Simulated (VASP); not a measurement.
# SnO2 (Pm) in VASP: single point with PBE

Aim: the single point of SnO2 with PBE.

Program: VASP 6.6.1. These are calculated values, not measurements. Logs are shortened: lines on timing, memory, paths and dates and some standing lists are left out, and cuts for length are marked.

## (1) The cell of the first run

It takes space group Pm (No. 6, monoclinic). Conventional cell: a = 4.827 Å, b = 3.238 Å, c = 4.828 Å, α = 90.00°, β = 90.00°, γ = 90.00°. Within 2.7 Å of Sn (site symmetry m) lie 6 O at 2.04 to 2.15 Å. Sn (site symmetry m) has 6 O at 2.09 Å within 2.8 Å. O (site symmetry m) has 3 Sn at 2.09 to 2.12 Å and 1 O at 2.64 Å within 2.8 Å. O (site symmetry m) has 3 Sn at 2.09 to 2.15 Å and 1 O at 2.64 Å within 2.8 Å. Within 2.7 Å of O (site symmetry m) lie 3 Sn at 2.04 to 2.09 Å and 1 O at 2.64 Å. O (site symmetry m) has 3 Sn at 2.06 to 2.09 Å and 1 O at 2.64 Å within 2.7 Å.

## (2) Single point, PBE

Contents of INCAR:

```
PREC = Accurate ; ENCUT = 520
EDIFF = 1E-6 ; ISMEAR = -4
SIGMA = 0.05 ; LREAL = False
LASPH = True ; NELM = 80
ALGO = Normal ; ISIF = 2
LWAVE = False ; LCHARG = False
GGA = PE ; NBANDS = 35
```

Contents of KPOINTS:

```
Automatic mesh
0
Gamma
  6 6 8
```

Contents of POSCAR:

```
SnO2
1.0
    4.8265176357      0.0000000000      0.0000000000
    0.0000000000      4.8283676035      0.0000000000
    0.0000000000      0.0000000000      3.2381666599
Sn O
2 4
Direct
    0.5000000000      0.5155332001      0.5000000000
    0.0000000000      0.0000000000      0.0000000000
    0.3064962475      0.3066616298      0.0000000000
    0.8064962475      0.1933383702      0.5000000000
    0.1935037525      0.8066616298      0.5000000000
    0.6935037525      0.6933383702      0.0000000000
```

Potentials or basis: VASP PAW PBE potentials, release 64 (Sn_d, O).

Started as:

```bash
cat potpaw_PBE.64/Sn_d/POTCAR potpaw_PBE.64/O/POTCAR > POTCAR
mpirun -np 1 vasp_std > vasp.out
```

OUTCAR:

```text
PREC = Accurate
   ENCUT = 520
   EDIFF = 1E-6
   ISMEAR = -4
   LREAL = False
   LASPH = True
   NELM = 80
   ISIF = 2
   GGA = PE

 ion  position               nearest neighbor table
   1  0.500  0.516  0.500-   5 2.04   6 2.06   6 2.06   3 2.12   3 2.12   4 2.15   2 3.73   2 3.73
                             2 3.73   2 3.73
   2  0.000  0.000  0.000-   4 2.09   5 2.09   4 2.09   5 2.09   3 2.09   6 2.09   1 3.73   1 3.73
                             1 3.73   1 3.73
   3  0.306  0.307  0.000-   2 2.09   1 2.12   1 2.12
   4  0.806  0.193  0.500-   2 2.09   2 2.09   1 2.15
   5  0.194  0.807  0.500-   1 2.04   2 2.09   2 2.09
   6  0.694  0.693  0.000-   1 2.06   1 2.06   2 2.09

  LATTYP: Found a simple orthorhombic cell.
 ALAT       =     3.2381666599
 B/A-ratio  =     1.4905093353
 C/A-ratio  =     1.4910806362

  Lattice vectors:

 A1 = (   0.0000000000,   0.0000000000,   3.2381666599)
 A2 = (   4.8265176357,   0.0000000000,   0.0000000000)
 A3 = (   0.0000000000,   4.8283676035,   0.0000000000)

Analysis of symmetry for initial positions (statically):
=====================================================================
 Subroutine PRICEL returns:
 Original cell was already a primitive cell.

 Routine SETGRP: Setting up the symmetry group for a
 simple orthorhombic supercell.

 Subroutine GETGRP returns: Found  2 space group operations
 (whereof  2 operations were pure point group operations)
 out of a pool of  8 trial point group operations.

The static configuration has the point symmetry C_1h.

Analysis of symmetry for dynamics (positions and initial velocities):
=====================================================================
 Subroutine PRICEL returns:
 Original cell was already a primitive cell.

 Routine SETGRP: Setting up the symmetry group for a
 simple orthorhombic supercell.

 Subroutine GETGRP returns: Found  2 space group operations
 (whereof  2 operations were pure point group operations)
 out of a pool of  8 trial point group operations.

The dynamic configuration has the point symmetry C_1h.

 Subroutine INISYM returns: Found  2 space group operations
 (whereof  2 operations are pure point group operations),
 and found     1 'primitive' translations

----------------------------------------------------------------------------------------

                                     Primitive cell

[... 102 lines left out ...]
   EDIFFG = 0.1E-04   stopping-criterion for IOM
   NSW    =      0    number of steps for IOM
   IBRION =     -1    ionic relax: 0-MD 1-quasi-New 2-CG
   NFREE  =      0    steps in history (QN), initial steepest desc. (CG)
   ISIF   =      2    stress and relaxation
   ISYM   =      2    0-nonsym 1-usesym 2-fastsym
   POTIM  = 0.5000    time-step for ionic-motion
   TEBEG  =    0.0;   TEEND  =   0.0 temperature during run
   PSTRESS=    0.0 pullay stress
   NELECT =      52.0000    total number of electrons
   NUPDOWN=      -1.0000    fix difference up-down
   EMIN   =  10.00;   EMAX   =-10.00  energy-range for DOS
   EFERMI =   0.00;   METHOD = LEGACY
   ISMEAR =    -4;   SIGMA  =   0.05  broadening in eV -4-tet -1-fermi 0-gaus
   EFERMI_NEDOS =   21; number of points for ismear=-14 and -15
   IALGO  =     38    algorithm
   IMIX   =      4    mixing-type and parameters
     AMIX     =   0.40;   BMIX     =  1.00
     AMIX_MAG =   1.60;   BMIX_MAG =  1.00
  volume/ion in A,a.u.               =      12.58        84.87
  Fermi-wavevector in a.u.,A,eV,Ry     =   1.445988  2.732522 28.448182  2.090882
  Thomas-Fermi vector in A             =   2.564108
   LORBIT       =      0    0 simple, 1 ext, 2 COOP (PROOUT), +10 PAW based schemes
   GGA     = PE    functional components
   LHFCALC =     F    Hartree Fock is set to
   AEXX    =    0.0000 exact exchange contribution
   IVDW    =     0    specifies the selected vdW correction
   LEPSILON=     F    determine dielectric tensor
   LRPA    =     F    only Hartree local field effects (RPA)
 non-spin polarized calculation
 Fermi weights with tetrahedron method witout Bloechl corrections
  energy-cutoff  :      520.00
  volume of cell :       75.46
 maximum number of plane-waves:      2060
 NGX is ok and might be reduce to    36

 number of electron      52.0000001 magnetization

 Free energy of the ion-electron system (eV)
  ---------------------------------------------------
  ext. energy  EPLUGINS =         0.00000000
  ---------------------------------------------------
  free energy    TOTEN  =       -37.25107915 eV

  energy without entropy =      -37.25107915  energy(sigma->0) =      -37.25107915

 E-fermi :   5.6729     XC(G=0): -10.9762

 val. band max:        5.5834045757   @ k =   0.0000   0.0000   0.0000
 cond. band min:       6.1962399462   @ k =   0.0000   0.0000   0.0000
 fundamental gap:      0.6128353705
 Fermi energy:         5.6729220992

 k-point     1 :       0.0000    0.0000    0.0000
  band No.  band energies     occupation
      1     -15.5263      2.00000
      2     -14.8529      2.00000
      3     -14.6548      2.00000
      4     -14.6319      2.00000
      5     -14.6209      2.00000
      6     -14.5647      2.00000
[... 901 lines left out ...]
     34      17.6140      0.00000
     35      17.7849      0.00000

 [... further k-points ...]

------------------------ aborting loop because EDIFF is reached ----------------------------------------

  FORCE on cell =-STRESS in cart. coord.  units (eV):
  Direction    XX          YY          ZZ          XY          YZ          ZX
  --------------------------------------------------------------------------------------
  -------------------------------------------------------------------------------------
  Total        0.4861021      0.2196433      0.5260939     -0.1436871      0.0000000      0.0000000
  in kB       10.3205940      4.6633181     11.1696730     -3.0506674      0.0000000      0.0000000
  external PRESSURE =       8.7178617 kB  Pullay stress =       0.0000000 kB

 VOLUME and BASIS-vectors are now :
 -----------------------------------------------------------------------------
  energy-cutoff  :      520.00
  volume of cell :       75.46
      direct lattice vectors                 reciprocal lattice vectors
     4.826517636  0.000000000  0.000000000     0.207188718  0.000000000  0.000000000
     0.000000000  4.828367604  0.000000000     0.000000000  0.207109334  0.000000000
     0.000000000  0.000000000  3.238166660     0.000000000  0.000000000  0.308816718

 POSITION                                       TOTAL-FORCE (eV/Angst)
 -----------------------------------------------------------------------------------
      2.41326      2.48918      1.61908        -0.107260     -1.596562      0.000000
      0.00000      0.00000      0.00000        -0.000144      0.656656      0.000000
      1.47931      1.48068      0.00000         0.231241      0.302471      0.000000
      3.89257      0.93351      1.61908        -0.175347      0.116585      0.000000
      0.93395      3.89486      1.61908        -0.248427      0.184885      0.000000
      3.34721      3.34769      0.00000         0.299937      0.335965      0.000000
 -----------------------------------------------------------------------------------
    total drift:                               -0.000151      0.000000      0.000002

  FREE ENERGIE OF THE ION-ELECTRON SYSTEM (eV)
  ---------------------------------------------------
  free  energy   TOTEN  =       -37.2510791526 eV

  energy  without entropy=      -37.2510791526  energy(sigma->0) =      -37.25107915
```

OSZICAR:

```text
N       E                     dE             d eps       ncg     rms          rms(c)
DAV:   1     0.641548074312E+03    0.64155E+03   -0.25566E+04  7674   0.229E+03
DAV:   2     0.592410106714E+02   -0.58231E+03   -0.55121E+03  7640   0.610E+02
DAV:   3    -0.381670313650E+02   -0.97408E+02   -0.95810E+02  7610   0.208E+02
DAV:   4    -0.432701020635E+02   -0.51031E+01   -0.50656E+01  8870   0.515E+01
DAV:   5    -0.434037199930E+02   -0.13362E+00   -0.13342E+00  8675   0.884E+00    0.157E+01
DAV:   6    -0.371802992399E+02    0.62234E+01   -0.17610E+01 11218   0.650E+01    0.605E+00
DAV:   7    -0.372826968598E+02   -0.10240E+00   -0.20236E+00  8116   0.795E+00    0.318E+00
DAV:   8    -0.372577535643E+02    0.24943E-01   -0.18402E-01 10356   0.388E+00    0.750E-01
DAV:   9    -0.372501196138E+02    0.76340E-02   -0.32512E-02 11390   0.275E+00    0.123E-01
DAV:  10    -0.372509079942E+02   -0.78838E-03   -0.40797E-03  7974   0.453E-01    0.779E-02
DAV:  11    -0.372510748556E+02   -0.16686E-03   -0.19242E-04  9547   0.114E-01    0.158E-02
DAV:  12    -0.372510794093E+02   -0.45537E-05   -0.23096E-05  8198   0.333E-02    0.755E-03
DAV:  13    -0.372510791526E+02    0.25676E-06   -0.30597E-06  7857   0.122E-02
   1 F= -.37251079E+02 E0= -.37251079E+02  d E =0.000000E+00
```

stdout:

```text
POSCAR found type information on POSCAR SnO
 POSCAR found :  2 types and       6 ions
 scaLAPACK will be used
 LDA part: xc-table for (Slater+PW92), standard interpolation
 POSCAR, INCAR and KPOINTS ok, starting setup
 FFT: planning ... GRIDC
 FFT: planning ... GRID_SOFT
 FFT: planning ... GRID
 WAVECAR not read
 entering main loop
```

Run time: 4.8 min. Hardware: 1 thread of AMD EPYC 7R43 (Zen 3), shared host; peak memory 0.3 GiB.

What came out:

```yaml
Free_energy: -37.2511 eV
Pressure: 0.9 GPa
Largest_force: 1.600 eV/Å
Band_gap_on_the_k_mesh: 0.61 eV
```

Forces in eV/Å, atoms in the order of the input:
```
Sn  -0.107 -1.597  0.000
Sn   0.000  0.657  0.000
O    0.231  0.302  0.000
O   -0.175  0.117  0.000
O   -0.248  0.185  0.000
O    0.300  0.336  0.000
```

Stress tensor (GPa, compression positive):
```
 1.03 -0.31  0.00
-0.31  0.47  0.00
 0.00  0.00  1.12
```

Levels at points of the mesh, in eV from the valence-band top:
```
           k point  band 24  band 25  band 26  band 27  band 28  band 29
(0.00, 0.00, 0.00)    -0.84    -0.78     0.00     0.61     5.56     6.01
(0.50, 0.00, 0.00)    -1.18    -0.68    -0.61     3.80     3.83     6.74
(0.00, 0.50, 0.00)    -1.09    -0.89    -0.43     3.80     3.85     6.69
(0.50, 0.50, 0.00)    -1.31    -0.89    -0.87     4.21     4.21     7.09
(0.00, 0.00, 0.50)    -1.66    -1.16    -1.11     5.52     5.53     9.25
(0.50, 0.00, 0.50)    -1.13    -0.72    -0.70     5.78     5.78     7.55
(0.00, 0.50, 0.50)    -1.05    -0.79    -0.76     5.78     5.79     7.55
(0.50, 0.50, 0.50)    -1.06    -0.74    -0.67     4.29     4.29     8.55
```

Caveat: semilocal functionals underestimate gaps, and a narrow one can read as zero; spin-orbit coupling is left out, which moves the levels of the heavy elements; forces of over 1 eV/Å act on the atoms, so gaps and moduli don't describe the material at rest.
